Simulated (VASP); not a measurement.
Runs of VASP 6.6.1 on Cr. The structure is that of space group Fd-3m (No. 227), or close to it. The cells are those of the table. This isn't the form of Cr at room conditions, which is bcc.

```csv
cell,gap on the mesh (eV),pressure (GPa)
"a = 3.555 Å, angles 60.0°, 2 atoms",none,4.7
"a = 3.604 Å, angles 60.0°, 2 atoms",none,0.1
"a = 3.530 Å, angles 60.0°, 2 atoms",none,7.4
"a = 3.651 Å, angles 60.0°, 2 atoms",none,(a)
```

Alike in all rows: task single point; level PBE; potentials or basis VASP PAW PBE potentials, release 64 (Cr_pv); no spin polarisation; k mesh 37 × 37 × 37; cutoff (eV) 500; smearing fermi-dirac 0.0612256 eV.

Q: Fill in the values left out.

A: (a) -3.7.

Caveats: the run has no spin polarisation; the cell stands under pressure (at least some runs); the cell stands under tension (at least some runs).

A gap of «none» marks levels without a gap at the run's occupations.

Time and hardware: 4 timed runs behind this (PBE single point; inputs of 2 atoms) needed 4.4 to 12 min of wall time each, on one MPI rank of Intel Xeon 6975P-C (Granite Rapids) or virtual AMD Turin. Launch command: `mpirun -np 1 vasp_std > vasp.out`. The hosts were shared with other jobs.
